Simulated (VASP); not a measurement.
A run of VASP 6.6.1:

File INCAR:

```
SYSTEM = Si
  PREC = Accurate
  ENCUT = 500
  EDIFF = 1E-7
  ISMEAR = 0
  SIGMA = 0.05
  LREAL = .FALSE.
  LASPH = .TRUE.
  NELM = 120
  ALGO = Normal
  ISIF = 3
  LWAVE = .FALSE.
  LCHARG = .FALSE.
  GGA = CA
  IBRION = 2
  NSW = 80
  EDIFFG = -0.01
  GGA_COMPAT = .FALSE.
  NELMIN = 4
```

KPOINTS

```
regular mesh
0
G
  7 7 7
  0 0 0
```

POSCAR

```
Si
1.0
    0.0000000000      2.7136000000      2.7136000000
    2.7136000000      0.0000000000      2.7136000000
    2.7136000000      2.7136000000      0.0000000000
Si
2
Direct
    0.7500000000      0.7500000000      0.7500000000
    0.5000000000      0.5000000000      0.5000000000
```

Potentials or basis: VASP PAW LDA potentials, release 64 (Si).

Run with:

```sh
$ cat potpaw_LDA.64/Si/POTCAR > POTCAR
$ mpirun -np 1 vasp_std > vasp.out
```

Hardware: 1 thread of Intel Xeon 8259CL, with other jobs on the host.

Problem. How long does it take, and how much memory?

Solution. Wall time 11 s on 1 thread of Intel Xeon 8259CL, on a shared host, peak memory 0.13 GiB. Counts: scf iterations 23, k points 20, ion steps 3.
